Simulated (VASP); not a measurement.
**CdSiAg2Te4: single point with PBE**

The system is CdSiAg2Te4.

```
Ag Cd Si Te
1.0
    -3.15338    3.15338    6.12710
     3.15338   -3.15338    6.12710
     3.15338    3.15338   -6.12710
Ag Cd Si Te
2 1 1 4
Cartesian
  0.0000 0.0000 0.0000
  0.0000 3.1534 3.0635
  3.1534 0.0000 3.0635
  0.0000 0.0000 6.1271
  4.5856 1.6639 -1.4321
  1.6639 1.7211 1.4321
  -1.4322 1.4895 4.6950
  1.4895 1.4322 7.5592
```

```yaml
Program: VASP 6.6.1
Task: single point
Functional: PBE
Potentials_or_basis: VASP PAW PBE potentials, release 64 (Ag, Cd, Si, Te)
Cutoff: 520 eV
k_mesh: 6 × 6 × 6
Occupations: gaussian, width 0.01 eV
Spin: no spin polarisation
```

| Item | Value |
| --- | --- |
| Pressure | 3.0 GPa |
| Largest force | 0.184 eV/Å |
| Band gap on the k mesh | 0.72 eV |

Forces in eV/Å, atoms in the order of the input:
```
Ag   0.000  0.000  0.000
Ag   0.000  0.000  0.000
Cd   0.000  0.000  0.000
Si   0.000  0.000  0.000
Te   0.096 -0.139 -0.074
Te  -0.139 -0.096  0.074
Te  -0.096  0.139 -0.074
Te   0.139  0.096  0.074
```

Stress tensor (GPa, compression positive):
```
3.01 0.00 0.00
0.00 3.01 0.00
0.00 0.00 2.90
```

Levels at points of the mesh, in eV from the valence-band top:
| k point | band 29 | band 30 | band 31 | band 32 | band 33 | band 34 |
| --- | --- | --- | --- | --- | --- | --- |
| (0.00, 0.00, 0.00) | -0.01 | -0.01 | 0.00 | 0.72 | 1.93 | 2.39 |
| (0.50, 0.00, 0.00) | -1.15 | -1.04 | -0.34 | 2.05 | 2.41 | 2.77 |
| (0.50, 0.50, 0.00) | -0.71 | -0.27 | -0.26 | 1.07 | 1.71 | 2.14 |
| (0.50, 0.50, 0.50) | -1.16 | -0.91 | -0.91 | 1.73 | 2.23 | 2.31 |

Run time: 7.5 min on 1 thread of Intel(R) Xeon(R) Platinum 8488C (Sapphire Rapids) (shared host), peak memory 0.67 GiB.

Caveat: semilocal functionals underestimate gaps, and a narrow one can read as zero; spin-orbit coupling is left out, which moves the levels of the heavy elements. A k mesh can miss the band edges.
